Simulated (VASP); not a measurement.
# BN (P6_3mc) in VASP: vibrations by perturbation theory with LDA

Aim: the vibrations by perturbation theory of BN with LDA.

All numbers are computed with VASP 6.6.1; they aren't measurements. Logs are shortened: lines on timing, memory, paths and dates and some standing lists are left out, and cuts for length are marked.

## Step 1: The cell of the first run

Symmetry: P6_3mc, No. 186, hexagonal system. The conventional cell has a = 2.523 Å, b = 2.523 Å, c = 4.174 Å, α = 90.00°, β = 90.00°, γ = 120.00°. Within 2.1 Å of B (site symmetry 3m) lie 4 N at 1.55 to 1.56 Å. Within 2.1 Å of N (site symmetry 3m) lie 4 B at 1.55 to 1.56 Å.

## Step 2: Vibrations by perturbation theory, LDA

The input, INCAR:

```
PREC = Accurate ; ENCUT = 600
EDIFF = 1E-8 ; ISMEAR = 0
SIGMA = 0.01 ; LREAL = False
LASPH = True ; NELM = 120
ALGO = Normal ; ISIF = 2
LWAVE = False ; LCHARG = False
NBANDS = 16 ; IBRION = 8
NSW = 1 ; LEPSILON = True
GGA_COMPAT = False
```

The input, KPOINTS:

```
regular mesh
0
Gamma
  9 9 4
```

The input, POSCAR:

```
BN
1.0
    2.5226925573      0.0000000000      0.0000000000
   -1.2613462786      2.1847158405      0.0000000000
    0.0000000000      0.0000000000      4.1743817631
B N
2 2
Direct
    0.6666666667      0.3333333333      0.9997143243
    0.3333333333      0.6666666667      0.4997143243
    0.6666666667      0.3333333333      0.6252856757
    0.3333333333      0.6666666667      0.1252856757
```

Potentials or basis: VASP PAW LDA potentials, release 64 (B, N).

Started as:

```sh
> cat potpaw_LDA.64/B/POTCAR potpaw_LDA.64/N/POTCAR > POTCAR
> mpirun -np 1 vasp_std > vasp.out
```

OUTCAR:

```text
PREC = Accurate
   ENCUT = 600
   EDIFF = 1E-8
   ISMEAR = 0
   LREAL = False
   LASPH = True
   NELM = 120
   ISIF = 2
   IBRION = 8
   NSW = 1
   LEPSILON = True

 ion  position               nearest neighbor table
   1  0.667  0.333  1.000-   4 1.55   4 1.55   4 1.55   3 1.56
   2  0.333  0.667  0.500-   3 1.55   3 1.55   3 1.55   4 1.56
   3  0.667  0.333  0.625-   2 1.55   2 1.55   2 1.55   1 1.56
   4  0.333  0.667  0.125-   1 1.55   1 1.55   1 1.55   2 1.56

  LATTYP: Found a hexagonal cell.
 ALAT       =     2.5226925573
 C/A-ratio  =     1.6547326590

  Lattice vectors:

 A1 = (   2.5226925573,   0.0000000000,   0.0000000000)
 A2 = (  -1.2613462786,   2.1847158405,   0.0000000000)
 A3 = (   0.0000000000,   0.0000000000,   4.1743817631)

Analysis of symmetry for initial positions (statically):
=====================================================================
 Subroutine PRICEL returns:
 Original cell was already a primitive cell.

 Routine SETGRP: Setting up the symmetry group for a
 hexagonal supercell.

 Subroutine GETGRP returns: Found 12 space group operations
 (whereof  6 operations were pure point group operations)
 out of a pool of 24 trial point group operations.

The static configuration has the point symmetry C_3v.
 The point group associated with its full space group is C_6v.

Analysis of symmetry for dynamics (positions and initial velocities):
=====================================================================
 Subroutine PRICEL returns:
 Original cell was already a primitive cell.

 Routine SETGRP: Setting up the symmetry group for a
 hexagonal supercell.

 Subroutine GETGRP returns: Found 12 space group operations
 (whereof  6 operations were pure point group operations)
 out of a pool of 24 trial point group operations.

The dynamic configuration has the point symmetry C_3v.
 The point group associated with its full space group is C_6v.

 Subroutine INISYM returns: Found 12 space group operations
 (whereof  6 operations are pure point group operations),
 and found     1 'primitive' translations

----------------------------------------------------------------------------------------

                                     Primitive cell

  volume of cell :      23.0065

  direct lattice vectors                    reciprocal lattice vectors
     2.522692557  0.000000000  0.000000000     0.396401851  0.228862716  0.000000000
    -1.261346279  2.184715841  0.000000000     0.000000000  0.457725431  0.000000000
     0.000000000  0.000000000  4.174381763     0.000000000  0.000000000  0.239556432

  length of vectors
     2.522692557  2.522692557  4.174381763     0.457725431  0.457725431  0.239556432

  position of ions in fractional coordinates (direct lattice)
     0.666666667  0.333333333  0.999714324
     0.333333333  0.666666667  0.499714324
     0.666666667  0.333333333  0.625285676
     0.333333333  0.666666667  0.125285676

  ion indices of the primitive-cell ions
   primitive index   ion index
                 1           1
                 2           2
[... 645 lines left out ...]
    -0.50978 -0.00000 -0.00000
    -0.00000 -0.50978  0.00000
    -0.00000  0.00000  1.05143

[... ionic steps 4 to 9 ...]

--------------------------------------- Ionic step       10  -------------------------------------------

------------------------ aborting loop because EDIFF is reached ----------------------------------------

[... ionic steps 11 to 11 ...]

--------------------------------------- Ionic step       12  -------------------------------------------

 Free energy of the ion-electron system (eV)
  ---------------------------------------------------
  ---------------------------------------------------
  free energy    TOTEN  =        -0.25590860 eV

  energy without entropy =       -0.25590860

------------------------ aborting loop because EDIFF is reached ----------------------------------------

 INTERNAL STRAIN TENSOR  FOR ION    3  DIRECTION 3   (eV/Angst):
 -----------------------------------------------------------------------------
    -1.92090 -0.00000  0.00000
    -0.00000 -1.92090 -0.00000
    -0.00000  0.00000  1.47524

 MACROSCOPIC STATIC DIELECTRIC TENSOR (including local field effects in DFT)
 ------------------------------------------------------
           4.528646     0.000000     0.000000
           0.000000     4.528646     0.000000
           0.000000     0.000000     4.676460
 ------------------------------------------------------

 PIEZOELECTRIC TENSOR (including local field effects)  for field in x, y, z        (e  Angst)
          XX          YY          ZZ          XY          YZ          ZX
  --------------------------------------------------------------------------------
  x     0.00000    -0.00000     0.00000     0.00000    -0.00000    -0.88609
  y    -0.00000     0.00000     0.00000     0.00000    -0.88609    -0.00000
  z    -0.73203    -0.73203     1.50980    -0.00000     0.00000     0.00000

 PIEZOELECTRIC TENSOR (including local field effects)  for field in x, y, z        (C/m^2)
          XX          YY          ZZ          XY          YZ          ZX
  --------------------------------------------------------------------------------
  x     0.00000    -0.00000     0.00000     0.00000    -0.00000    -0.61707
  y    -0.00000     0.00000     0.00000     0.00000    -0.61707    -0.00000
  z    -0.50978    -0.50978     1.05143    -0.00000     0.00000     0.00000

 BORN EFFECTIVE CHARGES (including local field effects) (in |e|, cummulative output)
 ---------------------------------------------------------------------------------
 ion    1
    1     1.80888     0.00000    -0.00000
    2     0.00000     1.80888     0.00000
    3    -0.00000    -0.00000     1.90313
 ion    2
    1     1.80888     0.00000     0.00000
    2     0.00000     1.80888     0.00000
    3     0.00000     0.00000     1.90313
 ion    3
    1    -1.80888    -0.00000    -0.00000
    2    -0.00000    -1.80888     0.00000
    3     0.00000     0.00000    -1.90313
 ion    4
    1    -1.80888    -0.00000     0.00000
    2    -0.00000    -1.80888    -0.00000
    3     0.00000     0.00000    -1.90313

 INTERNAL STRAIN TENSOR FOR ION    4 for displacements in x,y,z  (eV/Angst):
          X           Y           Z          XY          YZ          ZX
  --------------------------------------------------------------------------------
  x    -0.00000     0.00000     0.00000    -5.42377    -0.00000    -3.14485
  y    -5.42377     5.42377    -0.00000     0.00000    -3.26949    -0.00000
  z    -1.92090    -1.92090     1.47524    -0.00000     0.00000     0.00000

 SECOND DERIVATIVES (NOT SYMMETRIZED)
 ------------------------------------
               1X          1Y          1Z          2X          2Y          2Z          3X          3Y          3Z          4X          4Y          4Z
  1X   -26.600732   -0.000000    0.000000    0.201313    0.000000    0.000000    4.889729    0.000000    0.000000   21.509690    0.000000   -0.000000
  1Y    -0.000000  -26.600732    0.000000    0.000000    0.201313    0.000000    0.000000    4.889729    0.000000    0.000000   21.509690    0.000000
  1Z     0.000000   -0.000000  -36.792593    0.000000    0.000000   12.014303    0.000000    0.000000    9.552270   -0.000000    0.000000   15.226020
  2X     0.201313    0.000000    0.000000  -26.600732   -0.000000   -0.000000   21.509690    0.000000    0.000000    4.889729    0.000000   -0.000000
  2Y     0.000000    0.201313    0.000000   -0.000000  -26.600732    0.000000    0.000000   21.509690    0.000000    0.000000    4.889729    0.000000
  2Z    -0.000000   -0.000000   12.014303    0.000000    0.000000  -36.792593    0.000000    0.000000   15.226020   -0.000000    0.000000    9.552270
  3X     4.883341    0.000000    0.000000   21.517772    0.000000    0.000000  -26.801043   -0.000000    0.000000    0.399930    0.000000    0.000000
  3Y     0.000000    4.883341    0.000000    0.000000   21.517772    0.000000   -0.000000  -26.801043   -0.000000    0.000000    0.399930    0.000000
  3Z    -0.000000   -0.000000    9.507427    0.000000    0.000000   15.279896    0.000000    0.000000  -39.274301    0.000000    0.000000   14.486978
  4X    21.517772    0.000000   -0.000000    4.883341    0.000000   -0.000000    0.399930    0.000000    0.000000  -26.801043   -0.000000   -0.000000
  4Y     0.000000   21.517772    0.000000    0.000000    4.883341   -0.000000    0.000000    0.399930   -0.000000   -0.000000  -26.801043    0.000000
  4Z    -0.000000   -0.000000   15.279896    0.000000    0.000000    9.507427   -0.000000    0.000000   14.486978   -0.000000    0.000000  -39.274301

 Eigenvectors and eigenvalues of the dynamical matrix
 ----------------------------------------------------

   1 f  =   34.078545 THz   214.121812 2PiTHz 1136.737896 cm-1   140.937473 meV
             X         Y         Z           dx          dy          dz
      1.261346  0.728239  4.173189    -0.000000   -0.000000   -0.629901
     -0.000000  1.456477  2.085998    -0.000000   -0.000000    0.629901
      1.261346  0.728239  2.610181     0.000000    0.000000   -0.321286
     -0.000000  1.456477  0.522990     0.000000    0.000000    0.321286
[... 71 lines left out ...]
  12 f/i=    0.002847 THz     0.017891 2PiTHz    0.094982 cm-1     0.011776 meV
             X         Y         Z           dx          dy          dz
      1.261346  0.728239  4.173189     0.000000   -0.000000   -0.466801
     -0.000000  1.456477  2.085998     0.000000   -0.000000   -0.466801
      1.261346  0.728239  2.610181     0.000000   -0.000000   -0.531128
     -0.000000  1.456477  0.522990     0.000000   -0.000000   -0.531128

--------------------------------------------------------------------------------------------------------

 MACROSCOPIC STATIC DIELECTRIC TENSOR IONIC CONTRIBUTION
 ------------------------------------------------------
           1.949655     0.000000    -0.000000
           0.000000     1.949655     0.000000
          -0.000000     0.000000     2.298966
 ------------------------------------------------------

 ELASTIC MODULI CONTR FROM IONIC RELAXATION (kBar)
 Direction    XX          YY          ZZ          XY          YZ          ZX
 --------------------------------------------------------------------------------
 XX        -171.8355    129.9174     16.2208     -0.0000     -0.0000      0.0000
 YY         129.9174   -171.8355     16.2208     -0.0000      0.0000     -0.0000
 ZZ          16.2208     16.2208    -12.5538      0.0000      0.0000     -0.0000
 XY          -0.0000     -0.0000      0.0000   -150.8765      0.0000      0.0000
 YZ          -0.0000      0.0000      0.0000      0.0000    -55.9193     -0.0000
 ZX          -0.0000      0.0000     -0.0000     -0.0000     -0.0000    -48.7872
 --------------------------------------------------------------------------------

 PIEZOELECTRIC TENSOR IONIC CONTR  for field in x, y, z        (C/m^2)
          XX          YY          ZZ          XY          YZ          ZX
  --------------------------------------------------------------------------------
  x     0.00000    -0.00000     0.00000     0.00000     0.00000     0.29020
  y     0.00000    -0.00000    -0.00000    -0.00000     0.31069     0.00000
  z     0.20655     0.20655    -0.15985     0.00000     0.00000    -0.00000
```

Wall time 6.1 min (1 thread of Intel Xeon (Emerald Rapids), shared host); peak memory 0.29 GiB.

Results:

```yaml
Electronic_dielectric_tensor_diagonal: 4.53, 4.53, 4.68
Born_charges_mean_of_the_diagonal: B +1.84; N -1.84 e
Highest_phonon_frequency_at_Γ_LO-TO_splitting_left_out: 1137 cm⁻¹
```

Phonon frequencies in cm⁻¹ (negative: imaginary):
| q point | frequencies |
| --- | --- |
| (0.000, 0.000, 0.000) | 0 0 0 476 476 988 988 990 1051 1085 1085 1137 |

Electronic dielectric tensor:
```
4.53 0.00 0.00
0.00 4.53 0.00
0.00 0.00 4.68
```

Born effective charge tensors (e):
atom 1, B
```
1.81 0.00 0.00
0.00 1.81 0.00
0.00 0.00 1.90
```
atom 2, B
```
1.81 0.00 0.00
0.00 1.81 0.00
0.00 0.00 1.90
```
atom 3, N
```
-1.81  0.00  0.00
 0.00 -1.81  0.00
 0.00  0.00 -1.90
```
atom 4, N
```
-1.81  0.00  0.00
 0.00 -1.81  0.00
 0.00  0.00 -1.90
```

Caveat: the k points lie up to 0.38 Å⁻¹ apart.
